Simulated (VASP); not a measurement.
# Rb4O (I-43m) in VASP: further runs, part 2 of 2

VASP 6.6.1. The steps go on from the part before.

**4. Single point, PBE (60.06 Å³/atom)**

This run uses another cell than the first one, of 60.06 Å³/atom.

Input file INCAR:

```
PREC = Accurate
ENCUT = 520
EDIFF = 1E-6
ISMEAR = 0
SIGMA = 0.1
LREAL = F
LASPH = T
NELM = 60
ALGO = Normal
ISIF = 2
LWAVE = F
LCHARG = F
GGA = PE
NBANDS = 29
```

Input file KPOINTS:

```
Automatic mesh
0
Gamma
  6 6 6
```

Input file POSCAR:

```
Rb4O
1.0
   -4.2185459703      4.2185459703      4.2185459703
    4.2185459703     -4.2185459703      4.2185459703
    4.2185459703      4.2185459703     -4.2185459703
Rb O
4 1
Direct
    0.0000000000      0.6508183580      0.0000000000
    0.3491816420      0.3491816420      0.3491816420
    0.0000000000      0.0000000000      0.6508183580
    0.6508183580      0.0000000000      0.0000000000
    0.0000000000      0.0000000000      0.0000000000
```

Potentials or basis: VASP PAW PBE potentials, release 64 (Rb_sv, O).

The run is started by

```
$ cat potpaw_PBE.64/Rb_sv/POTCAR potpaw_PBE.64/O/POTCAR > POTCAR
$ mpirun -np 1 vasp_std > vasp.out
```

OUTCAR:

```text
PREC = Accurate
   ENCUT = 520
   EDIFF = 1E-6
   ISMEAR = 0
   LREAL = F
   LASPH = T
   NELM = 60
   ISIF = 2
   GGA = PE

 ion  position               nearest neighbor table
   1  0.000  0.651  0.000-   5 2.55   3 4.17   4 4.17   2 4.17   4 4.59   3 4.59   2 4.59   3 4.59
                             4 4.59   2 4.59
   2  0.349  0.349  0.349-   5 2.55   3 4.17   1 4.17   4 4.17   3 4.59   4 4.59   3 4.59   1 4.59
                             4 4.59   1 4.59
   3  0.000  0.000  0.651-   5 2.55   1 4.17   4 4.17   2 4.17   2 4.59   4 4.59   1 4.59   1 4.59
[... 709 lines left out ...]
  -------------------------------------------------------------------------------------
  Total        0.6197818      0.6197818      0.6197818      0.0000000      0.0000000     -0.0000000
  in kB        3.3067478      3.3067478      3.3067478      0.0000000      0.0000000     -0.0000000
  external PRESSURE =       3.3067478 kB  Pullay stress =       0.0000000 kB

 VOLUME and BASIS-vectors are now :
 -----------------------------------------------------------------------------
  energy-cutoff  :      520.00
  volume of cell :      300.30
      direct lattice vectors                 reciprocal lattice vectors
    -4.218545970  4.218545970  4.218545970     0.000000000  0.118524251  0.118524251
     4.218545970 -4.218545970  4.218545970     0.118524251  0.000000000  0.118524251
     4.218545970  4.218545970 -4.218545970     0.118524251  0.118524251  0.000000000

 POSITION                                       TOTAL-FORCE (eV/Angst)
 -----------------------------------------------------------------------------------
      2.74551     -2.74551      2.74551        -0.013054      0.013054     -0.013054
      1.47304      1.47304      1.47304         0.013054      0.013054      0.013054
      2.74551      2.74551     -2.74551        -0.013054     -0.013054      0.013054
     -2.74551      2.74551      2.74551         0.013054     -0.013054     -0.013054
      0.00000      0.00000      0.00000         0.000000     -0.000000     -0.000000
 -----------------------------------------------------------------------------------
    total drift:                               -0.000000     -0.000000     -0.000000

  FREE ENERGIE OF THE ION-ELECTRON SYSTEM (eV)
  ---------------------------------------------------
  free  energy   TOTEN  =       -11.4164675576 eV

  energy  without entropy=      -11.4044583310  energy(sigma->0) =      -11.41046294
```

OSZICAR:

```text
N       E                     dE             d eps       ncg     rms          rms(c)
DAV:   1     0.302668426598E+03    0.30267E+03   -0.16573E+04   928   0.115E+03
DAV:   2     0.137210673261E+02   -0.28895E+03   -0.28317E+03  1301   0.251E+02
DAV:   3    -0.176208777505E+02   -0.31342E+02   -0.31222E+02  1200   0.817E+01
DAV:   4    -0.186730107013E+02   -0.10521E+01   -0.10503E+01  1434   0.135E+01
DAV:   5    -0.186960484351E+02   -0.23038E-01   -0.23036E-01  1220   0.179E+00    0.127E+01
DAV:   6    -0.119884867173E+02    0.67076E+01   -0.34839E+01  1008   0.218E+01    0.758E+00
DAV:   7    -0.117108788949E+02    0.27761E+00   -0.27576E+00  1074   0.760E+00    0.379E+00
DAV:   8    -0.114047606336E+02    0.30612E+00   -0.87517E-01  1120   0.392E+00    0.550E-01
DAV:   9    -0.114151151629E+02   -0.10355E-01   -0.77016E-02  1385   0.904E-01    0.266E-01
DAV:  10    -0.114162785740E+02   -0.11634E-02   -0.19085E-02  1309   0.494E-01    0.130E-01
DAV:  11    -0.114166005244E+02   -0.32195E-03   -0.37333E-03  1202   0.187E-01    0.728E-02
DAV:  12    -0.114165754865E+02    0.25038E-04   -0.30511E-03  1167   0.165E-01    0.636E-02
DAV:  13    -0.114164674684E+02    0.10802E-03   -0.10741E-03  1055   0.888E-02    0.140E-02
DAV:  14    -0.114164672370E+02    0.23133E-06   -0.65181E-05  1086   0.280E-02    0.247E-03
DAV:  15    -0.114164675576E+02   -0.32056E-06   -0.61555E-06   932   0.845E-03
   1 F= -.11416468E+02 E0= -.11410463E+02  d E =-.120092E-01
```

stdout:

```text
POSCAR found type information on POSCAR RbO
 POSCAR found :  2 types and       5 ions
 scaLAPACK will be used
 LDA part: xc-table for (Slater+PW92), standard interpolation
 POSCAR, INCAR and KPOINTS ok, starting setup
 FFT: planning ... GRIDC
 FFT: planning ... GRID_SOFT
 FFT: planning ... GRID
 WAVECAR not read
 entering main loop
```

Wall time 2.2 min (1 thread of Intel Xeon Platinum 8488C (Sapphire Rapids), shared host); peak memory 0.44 GiB.

What came out:

| Quantity | Value |
| --- | --- |
| Free energy | -11.4165 eV |
| Pressure | 0.3 GPa |
| Largest force | 0.023 eV/Å |
| Band gap on the k mesh | zero (bands 21 and 22 overlap by 0.76 eV) |

Forces on the atoms (eV/Å):
```
Rb  -0.013  0.013 -0.013
Rb   0.013  0.013  0.013
Rb  -0.013 -0.013  0.013
Rb   0.013 -0.013 -0.013
O    0.000  0.000  0.000
```

**5. Single point, PBE (62.11 Å³/atom)**

This run uses another cell than the first one, of 62.11 Å³/atom.

Input file INCAR:

```
SYSTEM = Rb4O
PREC = Accurate
ENCUT = 520
EDIFF = 1E-7
ISMEAR = 0
SIGMA = 0.1
LREAL = .False.
LASPH = .True.
NELM = 80
ALGO = Normal
ISIF = 2
LWAVE = .False.
LCHARG = .False.
GGA = PE
NBANDS = 29
```

Input file KPOINTS:

```
regular mesh
0
Gamma
  6 6 6
  0 0 0
```

Input file POSCAR:

```
Rb4O
1.0
   -4.2659493309      4.2659493309      4.2659493309
    4.2659493309     -4.2659493309      4.2659493309
    4.2659493309      4.2659493309     -4.2659493309
Rb O
4 1
Direct
    0.0000000000      0.6545418492      0.0000000000
    0.3454581508      0.3454581508      0.3454581508
    0.0000000000      0.0000000000      0.6545418492
    0.6545418492      0.0000000000      0.0000000000
    0.0000000000      0.0000000000      0.0000000000
```

Potentials or basis: VASP PAW PBE potentials, release 64 (Rb_sv, O).

The run is started by

```
$ cat potpaw_PBE.64/Rb_sv/POTCAR potpaw_PBE.64/O/POTCAR > POTCAR
$ mpirun -np 1 vasp_std > vasp.out
```

OUTCAR:

```text
SYSTEM = Rb4O
   PREC = Accurate
   ENCUT = 520
   EDIFF = 1E-7
   ISMEAR = 0
   LREAL = .False.
   LASPH = .True.
   NELM = 80
   ISIF = 2
   GGA = PE

 ion  position               nearest neighbor table
   1  0.000  0.655  0.000-   5 2.55   3 4.17   4 4.17   2 4.17   2 4.66   3 4.66   3 4.66   2 4.66
                             4 4.66   4 4.66
   2  0.345  0.345  0.345-   5 2.55   3 4.17   1 4.17   4 4.17   1 4.66   4 4.66   1 4.66   4 4.66
                             3 4.66   3 4.66
   3  0.000  0.000  0.655-   5 2.55   1 4.17   4 4.17   2 4.17   4 4.66   1 4.66   1 4.66   4 4.66
                             2 4.66   2 4.66
   4  0.655  0.000  0.000-   5 2.55   1 4.17   3 4.17   2 4.17   3 4.66   2 4.66   2 4.66   3 4.66
                             1 4.66   1 4.66
[... 707 lines left out ...]
  Total        0.4745716      0.4745716      0.4745716      0.0000000      0.0000000     -0.0000000
  in kB        2.4485290      2.4485290      2.4485290      0.0000000      0.0000000     -0.0000000
  external PRESSURE =       2.4485290 kB  Pullay stress =       0.0000000 kB

 VOLUME and BASIS-vectors are now :
 -----------------------------------------------------------------------------
  energy-cutoff  :      520.00
  volume of cell :      310.53
      direct lattice vectors                 reciprocal lattice vectors
    -4.265949331  4.265949331  4.265949331     0.000000000  0.117207206  0.117207206
     4.265949331 -4.265949331  4.265949331     0.117207206  0.000000000  0.117207206
     4.265949331  4.265949331 -4.265949331     0.117207206  0.117207206  0.000000000

 POSITION                                       TOTAL-FORCE (eV/Angst)
 -----------------------------------------------------------------------------------
      2.79224     -2.79224      2.79224        -0.013256      0.013256     -0.013256
      1.47371      1.47371      1.47371         0.013256      0.013256      0.013256
      2.79224      2.79224     -2.79224        -0.013256     -0.013256      0.013256
     -2.79224      2.79224      2.79224         0.013256     -0.013256     -0.013256
      0.00000      0.00000      0.00000         0.000000      0.000000     -0.000000
 -----------------------------------------------------------------------------------
    total drift:                                0.000000      0.000000      0.000000

  FREE ENERGIE OF THE ION-ELECTRON SYSTEM (eV)
  ---------------------------------------------------
  free  energy   TOTEN  =       -11.4333439887 eV

  energy  without entropy=      -11.4212400986  energy(sigma->0) =      -11.42729204
```

stdout:

```text
POSCAR found type information on POSCAR RbO
 POSCAR found :  2 types and       5 ions
 scaLAPACK will be used
 LDA part: xc-table for (Slater+PW92), standard interpolation
 POSCAR, INCAR and KPOINTS ok, starting setup
 FFT: planning ... GRIDC
 FFT: planning ... GRID_SOFT
 FFT: planning ... GRID
 WAVECAR not read
 entering main loop
```

Wall time 2.6 min (1 thread of Intel Xeon Platinum 8488C (Sapphire Rapids), shared host); peak memory 0.46 GiB.

What came out:

- Free energy: -11.4333 eV
- Pressure: 0.2 GPa
- Largest force: 0.023 eV/Å
- Band gap on the k mesh: zero (bands 21 and 22 overlap by 0.75 eV)

Forces in eV/Å, atoms in the order of the input:
```
Rb  -0.013  0.013 -0.013
Rb   0.013  0.013  0.013
Rb  -0.013 -0.013  0.013
Rb   0.013 -0.013 -0.013
O    0.000  0.000  0.000
```

**6. Overview**

| cell | k mesh | gap on the mesh (eV) | pressure (GPa) | largest force (eV/Å) |
| --- | --- | --- | --- | --- |
| a = 6.441 Å, angles 109.5°, 5 atoms, atomic positions A | 4 × 4 × 4 | none | 4.7 | 0.90 |
| a = 7.522 Å, angles 109.5°, 5 atoms, atomic positions B | 4 × 4 × 4 | none | 0.2 | 0.06 |
| a = 7.307 Å, angles 109.5°, 5 atoms, atomic positions C | 6 × 6 × 6 | none | 0.3 | 0.02 |
| a = 7.389 Å, angles 109.5°, 5 atoms, atomic positions D | 6 × 6 × 6 | none | 0.2 | 0.02 |

Alike in all rows: task single point; level PBE; potentials or basis VASP PAW PBE potentials, release 64 (Rb_sv, O); no spin polarisation; cutoff (eV) 520; smearing gaussian 0.1 eV.

Caveats: the cell stands under pressure (at least some runs).

Total energies depend on the potentials used, so only differences within one code and one set of settings carry meaning.
